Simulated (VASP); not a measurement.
Write the native input for VASP 6.6.1 that does the following.

```yaml
Task: single point
Functional: PBE
Potentials_or_basis: VASP PAW PBE potentials, release 64 (Zn, S)
Cutoff: 500 eV
k_mesh: 8 × 8 × 8
Occupations: gaussian, width 0.02 eV
Spin: no spin polarisation
Dipole_correction: no
Further_INCAR_settings: ALGO = Normal; EDIFF = 1e-06; NBANDS = 16
```

The structure of ZnS lies in POSCAR:

```
ZnS
1.0
    0.0000000000      2.6376510442      2.6376510442
    2.6376510442      0.0000000000      2.6376510442
    2.6376510442      2.6376510442      0.0000000000
Zn S
1 1
Direct
    0.2500000000      0.2500000000      0.2500000000
    0.0000000000      0.0000000000      0.0000000000
```

One way to write it, as run:

INCAR

```
ALGO = Normal
EDIFF = 1E-6
ENCUT = 500
GGA = PE
GGA_COMPAT = False
ISIF = 2
ISMEAR = 0
LASPH = True
LCHARG = False
LREAL = False
LWAVE = False
NBANDS = 16
NELM = 120
PREC = Accurate
SIGMA = 0.02
```

KPOINTS

```
k-points
0
Gamma
  8 8 8
```

Potentials or basis: VASP PAW PBE potentials, release 64 (Zn, S).

Launch:

```console
$ cat potpaw_PBE.64/Zn/POTCAR potpaw_PBE.64/S/POTCAR > POTCAR
$ mpirun -np 1 vasp_std > vasp.out
```

It gave:

```
Pressure               : 8.2 GPa
Band gap on the k mesh : 2.44 eV
```

Caveat: the cell stands under pressure.

Run time: 10 s on 1 thread of Intel Xeon 8481C, with other jobs on the host, peak memory 0.16 GiB.
